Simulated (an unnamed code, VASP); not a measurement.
## ZnBr in VASP and in the unnamed code

INCAR

```
SYSTEM = ZnBr
PREC = Accurate ; ENCUT = 600
EDIFF = 1E-6 ; ISMEAR = 0
SIGMA = 0.1 ; LREAL = .FALSE.
LASPH = .TRUE. ; NELM = 80
ALGO = Normal ; ISIF = 3
LWAVE = .FALSE. ; LCHARG = .FALSE.
GGA = PE ; IBRION = 2
NSW = 90 ; EDIFFG = -0.04
```

File KPOINTS:

```
Automatic mesh
0
G
  6 6 6
  0 0 0
```

The input POSCAR:

```
ZnBr
1.0
    2.7811602700      1.6057036300      3.6246062000
   -2.7811602700      1.6057036300      3.6246062000
    0.0000000000     -3.2114072600      3.6246062000
Zn Br
1 1
Direct
    0.0000000000      0.0000000000      0.0000000000
    0.5000000000      0.5000000000      0.5000000000
```

Input for the unnamed code:

```yaml
crystal:
  lattice:
    - [2.78116027, 1.60570363, 3.6246062]
    - [-2.78116027, 1.60570363, 3.6246062]
    - [0.0, -3.21140726, 3.6246062]
  atoms:
    - { symbol: Zn, position: [0.0, 0.0, 0.0] }
    - { symbol: Br, position: [0.5, 0.5, 0.5] }
basis:
  ecutwfc: 420
kpoints:
  mp_grid: { grid: [6, 6, 6] }
hamiltonian:
  xc: pbe
scf:
  occupations: { method: gaussian, width: 0.1 }
  lower_state_search: "off"
output:
  forces: true
  stress: true
  eigenvalues: true
relax:
  adjacent_minimum: "off"
  f_tol: 0.04
  max_steps: 70
  cell: { stress_tol: 0.4 }
```

Alike in both runs: task relaxation of cell and atoms; functional PBE; k mesh 6 × 6 × 6; occupations gaussian, width 0.1 eV; no spin polarisation.

|  | VASP | unnamed code |
| --- | --- | --- |
| version | VASP 6.6.1 | unnamed code |
| potentials or method | VASP PAW PBE potentials, release 64 (Zn, Br), cutoff 600 eV | scalar-relativistic, plane waves, PAW |
| valence electrons in the cell | 19 | 19 |

The unnamed code gave:

| Property | Result |
| --- | --- |
| gap on the k mesh at the Fermi level, each at its own relaxed structure (eV) | none |
| relaxed volume (Å³/atom) | 25.12 |
| relaxed cell length with the largest relative difference (Å) | 4.111 |

Task: Which values does VASP return?

Result: gap on the k mesh at the Fermi level, each at its own relaxed structure (eV): none; relaxed volume (Å³/atom): 25.12; relaxed cell length with the largest relative difference (Å): 4.066.

A gap of «none» marks a metal or a gap that the smearing closes.

Noted on VASP's run: the volume moved by over 15 %.

Cost of the runs:

|  | VASP | unnamed code |
| --- | --- | --- |
| wall time | not given | 24 s |
| run on | 1 core | 1 thread |
| processor | AMD EPYC 9R45 (Zen 5) | Arm Neoverse V2 |
| launch command | `mpirun -np 1 vasp_std > vasp.out` | `dft run input.yaml --threads 1 --pin off --max-ram 2048MiB --backend cpu --events-out ev --progress --plain --runs-dir out` |

Each time is that of a single run on a shared host, so it is rough. The unnamed code's time covers its whole relaxation, of 9 steps. The unnamed code was a development build.
